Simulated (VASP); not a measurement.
A run of VASP 6.6.1 is set up as follows.

Contents of INCAR:

```
SYSTEM = Au
PREC     = Accurate       ! precision mode
ENCUT    = 400            ! plane-wave cutoff, eV
EDIFF    = 1E-8           ! SCF threshold, eV
ISMEAR   = -1             ! smearing method
SIGMA    = 0.03           ! smearing width, eV
LREAL    = .FALSE.        ! projectors in reciprocal space
LASPH    = .TRUE.         ! aspherical terms in the spheres
NELM     = 120            ! most SCF steps
ALGO     = Normal         ! electronic algorithm
ISIF     = 2              ! what is computed and relaxed
LWAVE    = .FALSE.        ! write WAVECAR
LCHARG   = .FALSE.        ! write CHGCAR
GGA      = PE             ! functional
LEFG     = .TRUE.       
NBANDS   = 18             ! bands
GGA_COMPAT= .FALSE.
```

KPOINTS

```
regular mesh
0
G
  14 14 8
  0 0 0
```

Contents of POSCAR:

```
Au
1.0
    2.8999984104      0.0000000000      0.0000000000
   -1.4499992052      2.5114722944      0.0000000000
    0.0000000000      0.0000000000      4.7824000000
Au
2
Direct
    0.3333333333      0.6666666667      0.7500000000
    0.6666666667      0.3333333333      0.2500000000
```

Potentials or basis: VASP PAW PBE potentials, release 64 (Au).

Command:

```bash
$ cat potpaw_PBE.64/Au/POTCAR > POTCAR
$ mpirun -np 1 vasp_std > vasp.out
```

(1) What does it give for the band gap on the k mesh?

(2) Estimate the pressure.

Results:

(1) zero (bands 11 and 12 overlap by 6.41 eV).

(2) 4.9 GPa.

Caveat: the cell differs from its parent crystal (zz strain of -2 %); the cell stands under pressure; without QUAD_EFG the Cq values of the log hold for a quadrupole moment of 1 mb, not for the nuclei; spin-orbit coupling is left out, which moves the levels of the heavy elements.

The VASP run behind this (2 atoms in its input) needed 38 s of wall time on one MPI rank of Intel Xeon 8259CL. The host was shared with other jobs.
